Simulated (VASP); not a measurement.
Here is a VASP 6.6.1 calculation.

Contents of INCAR:

```
  ALGO = Normal
  EDIFF = 1E-6
  ENCUT = 520
  GGA = PS
  ISIF = 2
  ISMEAR = 0
  LASPH = True
  LCHARG = True
  LELF = True
  LREAL = False
  LVHAR = True
  LWAVE = False
  NBANDS = 15
  NELM = 80
  PREC = Accurate
  SIGMA = 0.1
```

File KPOINTS:

```
k-points
0
Gamma
  18 18 12
```

File POSCAR:

```
Fe
1.0
    2.5097428837      0.0000000000      0.0000000000
   -1.2548714419      2.1735010943      0.0000000000
    0.0000000000      0.0000000000      3.9580458432
Fe
2
Direct
    0.3333333333      0.6666666667      0.2500000000
    0.6666666667      0.3333333333      0.7500000000
```

Potentials or basis: VASP PAW PBE potentials, release 64 (Fe).

Run with:

```bash
$ cat potpaw_PBE.64/Fe/POTCAR > POTCAR
$ mpirun -np 1 vasp_std > vasp.out
```

(1) What does it give for the band gap on the k mesh?

(2) What does it give for the pressure?

Results:

(1) zero (band 8 reaches 6.93 eV, above the bottom of band 9 at 5.17 eV).

(2) -24.9 GPa.

Caveat: the PAW data sets were made with another functional, which shifts forces and pressure a little; the run has no spin polarisation.

Timing: the PBEsol single point behind this (2 atoms in its input) took 30 s on one MPI rank of Intel Xeon 6975P-C (Granite Rapids). The host was shared with other jobs, which can slow a run.
